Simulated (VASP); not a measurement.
Crystal: Ta.

```
CELL_PARAMETERS angstrom
2.85300 0.00000 0.00000
-1.42650 2.47077 0.00000
0.00000 0.00000 2.66577
ATOMIC_POSITIONS crystal
Ta 0.00000 0.00000 0.00000
```

This isn't the form of Ta at room conditions, which is bcc.

| Property | Result |
| --- | --- |
| Program | VASP 6.6.1 |
| Task | relaxation of cell and atoms |
| Functional | r2SCAN |
| Potentials or basis | VASP PAW PBE potentials, release 64 (Ta_pv) |
| Cutoff | 550 eV |
| k mesh | 9 × 9 × 6 |
| Occupations | gaussian, width 0.1 eV |
| Spin | no spin polarisation |

At the start: pressure 7.9 GPa; volume 18.79 Å³/atom.

Problem. How do energy, volume and symmetry change on relaxing?

Solution. Over 7 steps the energy falls by 19.8 meV/atom and the volume is 19.61 Å³/atom (+4.4 %); space group P6/mmm (No. 191, to 0.1 Å) before and after.

Step by step:
| step | energy change (eV) | largest force (eV/Å) | pressure (GPa) | volume (Å³) |
| --- | --- | --- | --- | --- |
| 1 | 0.0000 | 0.0000 | 7.93 | 18.79 |
| 2 | 0.0561 | 0.0000 | -12.45 | 21.44 |
| 3 | -0.0197 | 0.0000 | -0.23 | 19.65 |
| 4 | -0.0197 | 0.0000 | 0.01 | 19.62 |
| 5 | -0.0197 | 0.0000 | 0.15 | 19.60 |
| 6 | -0.0196 | 0.0000 | 0.05 | 19.62 |
| 7 | -0.0198 | 0.0000 | 0.10 | 19.61 |

Final structure:
```yaml
crystal:
  lattice:
    - [2.89493, 0.00000, 0.00000]
    - [-1.44747, 2.50709, 0.00000]
    - [0.00000, 0.00000, 2.70193]
  atoms:
    - { symbol: Ta, position: [0.00000, 0.00000, 0.00000] }
```

Caveat: the k points lie up to 0.39 Å⁻¹ apart in the final cell, too coarse for converged energies and pressures of a metal; the PAW data sets were made with another functional, which shifts forces and pressure a little.

Run time: the r2SCAN cell relaxation behind this took 6.8 min of wall time on one MPI rank of Intel Xeon 8481C. Command: `mpirun -np 1 vasp_std > vasp.out`. The host was shared, so the time is rough.
